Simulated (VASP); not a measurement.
Crystal: HfO2.

```
Hf O
1.0
     0.00000    2.54879    2.54879
     2.54879    0.00000    2.54879
     2.54879    2.54879    0.00000
Hf O
1 2
Direct
  0.00000 0.00000 0.00000
  0.25000 0.25000 0.25000
  0.75000 0.75000 0.75000
```

Base run:

```yaml
Program: VASP 6.6.1
Functional: r2SCAN
Potentials_or_basis: VASP PAW PBE potentials, release 64 (Hf_pv, O)
Cutoff: 660 eV
k_mesh: 8 × 8 × 8
Occupations: gaussian, width 0.05 eV
Spin: no spin polarisation
```

Its results: band gap on the k mesh 4.25 eV; pressure -10.0 GPa.

**Question.** The run is repeated on the same cell with these changes: functional from r2SCAN to PBE; cutoff from 660 eV to 600 eV; k mesh from 8 × 8 × 8 to 6 × 6 × 6. What comes out?

**Answer.** Band gap on the k mesh 3.76 eV; pressure -3.9 GPa.

Several settings changed at once.

Caveats: the cell stands under tension; spin-orbit coupling is left out, which moves the levels of the heavy elements; the PAW data sets were made with another functional, which shifts forces and pressure a little (at least some runs).

A k mesh can miss the band edges.

Wall time of the runs with 3 atoms in the input: PBE single point, 18 s on one MPI rank of Intel Xeon 8481C; r2SCAN single point, 2.1 min on one MPI rank of Intel Xeon (Emerald Rapids). Launch command: `mpirun -np 1 vasp_std > vasp.out`. This isn't a like-for-like benchmark. The hosts were shared, so the times are rough.
